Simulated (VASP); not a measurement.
Ca2Zr2Sn3Te2, 9 atoms in the cell. The structure is hexagonal, space group P6/mmm (No. 191). The conventional cell has a = 6.029 Å, b = 6.029 Å, c = 11.198 Å, α = 90.00°, β = 90.00°, γ = 120.00°. Within 4.6 Å of Ca (site symmetry -6m2) lie 3 Ca at 3.48 Å and 3 Zr at 3.48 Å and 6 Te at 4.39 Å. Zr (site symmetry 6/mmm) has 2 Te at 2.92 Å and 6 Sn at 3.01 Å within 3.8 Å. Zr (site symmetry 6/mmm) has 2 Te at 2.68 Å and 6 Ca at 3.48 Å within 3.5 Å. Within 4.0 Å of Sn (site symmetry mmm) lie 4 Sn at 3.01 Å and 2 Zr at 3.01 Å. Te (site symmetry 6mm) has 2 Zr at 2.68 to 2.92 Å within 3.5 Å. The cell was generated, and may not be a known phase.

```yaml
Program: VASP 6.6.1
Task: single point
Functional: PBE
Potentials_or_basis: VASP PAW PBE potentials, release 64 (Ca_sv, Zr_sv, Sn_d, Te)
Cutoff: 530 eV
k_mesh: 4 × 4 × 2
Occupations: gaussian, width 0.2 eV
Spin: no spin polarisation
Dipole_correction: no
Second_try: not_converged
Further_INCAR_settings: ALGO = All; EDIFF = 1e-06; NBANDS = 59
```

Potentials or basis: VASP PAW PBE potentials, release 64 (Ca_sv, Zr_sv, Sn_d, Te).

Run with:

```bash
$ cat potpaw_PBE.64/Ca_sv/POTCAR potpaw_PBE.64/Zr_sv/POTCAR potpaw_PBE.64/Sn_d/POTCAR potpaw_PBE.64/Te/POTCAR > POTCAR
$ mpirun -np 4 vasp_std > vasp.out
```

Hardware: 4 MPI ranks on AMD EPYC 7R13 Processor (Zen 3), on a shared host.

Task: Estimate the wall time of this run.

Result: Run time: 3.4 min on 4 MPI ranks on AMD EPYC 7R13 Processor (Zen 3), on a shared host, peak memory 0.68 GiB a rank. Counts: scf iterations 49, k points 8.
